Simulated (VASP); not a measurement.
MgS, 14 atoms in the cell. Symmetry: P-3m1, No. 164, trigonal system. The conventional cell has a = 3.698 Å, b = 3.698 Å, c = 21.136 Å, α = 90.00°, β = 90.00°, γ = 120.00°. Within 3.4 Å of Mg (site symmetry 3m) lie 6 S at 2.61 Å. Within 3.4 Å of Mg (site symmetry -3m) lie 6 S at 2.61 Å. Mg (site symmetry 3m) has 6 S at 2.61 Å within 3.4 Å. Within 3.4 Å of Mg (site symmetry 3m) lie 6 S at 2.61 Å. S (site symmetry 3m) has 6 Mg at 2.61 Å within 3.4 Å. Within 3.4 Å of S (site symmetry 3m) lie 6 Mg at 2.61 Å and 1 S at 3.02 Å. S (site symmetry 3m) has 6 Mg at 2.61 Å and 2 S at 3.02 Å within 3.4 Å. S (site symmetry -3m) has 6 Mg at 2.61 Å and 2 S at 3.02 Å within 3.4 Å. 

| Quantity | Value |
| --- | --- |
| Program | VASP 6.6.1 |
| Task | relaxation of cell and atoms |
| Functional | PBE |
| Potentials or basis | VASP PAW PBE potentials, release 64 (Mg, S) |
| Cutoff | 600 eV |
| k mesh | 9 × 9 × 2 |
| Occupations | gaussian, width 0.02 eV |
| Spin | no spin polarisation |
| Dipole correction | no |
| Further INCAR settings | ALGO = Normal; EDIFF = 1e-06; IBRION = 2; EDIFFG = -0.01; NSW = 65; ISIF = 3 |

Potentials or basis: VASP PAW PBE potentials, release 64 (Mg, S).

Launch:

```sh
$ cat potpaw_PBE.64/Mg/POTCAR potpaw_PBE.64/S/POTCAR > POTCAR
$ mpirun -np 1 vasp_std > vasp.out
```

Hardware: 1 thread of Intel(R) Xeon(R) 6975P-C (Granite Rapids), on a shared host.

Question: How long does it take, and how much memory?

Answer: Run time: 31 min on 1 thread of Intel(R) Xeon(R) 6975P-C (Granite Rapids), with other jobs on the host, peak memory 0.57 GiB. Counts: scf iterations 132, k points 24, ion steps 17.
